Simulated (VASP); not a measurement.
Here is a VASP 6.6.1 calculation.

INCAR

```
ALGO = Normal
EDIFF = 1E-6
ENCUT = 500
GGA = PS
GGA_COMPAT = False
ISIF = 2
ISMEAR = -1
LASPH = True
LCHARG = False
LREAL = False
LWAVE = False
NBANDS = 12
NELM = 120
PREC = Accurate
SIGMA = 0.1
```

Contents of KPOINTS:

```
k-points
0
Gamma
  17 17 17
```

POSCAR

```
Ga
1.0
   -1.5945207109      1.5945207109      1.5945207109
    1.5945207109     -1.5945207109      1.5945207109
    1.5945207109      1.5945207109     -1.5945207109
Ga
1
Direct
    0.0000000000      0.0000000000      0.0000000000
```

Potentials or basis: VASP PAW PBE potentials, release 64 (Ga_d).

Run with:

```bash
$ cat potpaw_PBE.64/Ga_d/POTCAR > POTCAR
$ mpirun -np 1 vasp_std > vasp.out
```

(1) Estimate the pressure.

(2) Estimate the band gap on the k mesh.

Answers

(1) 8.0 GPa.

(2) zero (an odd number of electrons rules out a gap without spin polarisation).

Caveat: the cell stands under pressure; the PAW data sets were made with another functional, which shifts forces and pressure a little.

Timing: the PBEsol single point behind this took 15 s (wall time) on one MPI rank of Intel Xeon 8481C. The host was shared with other jobs, which can slow a run.
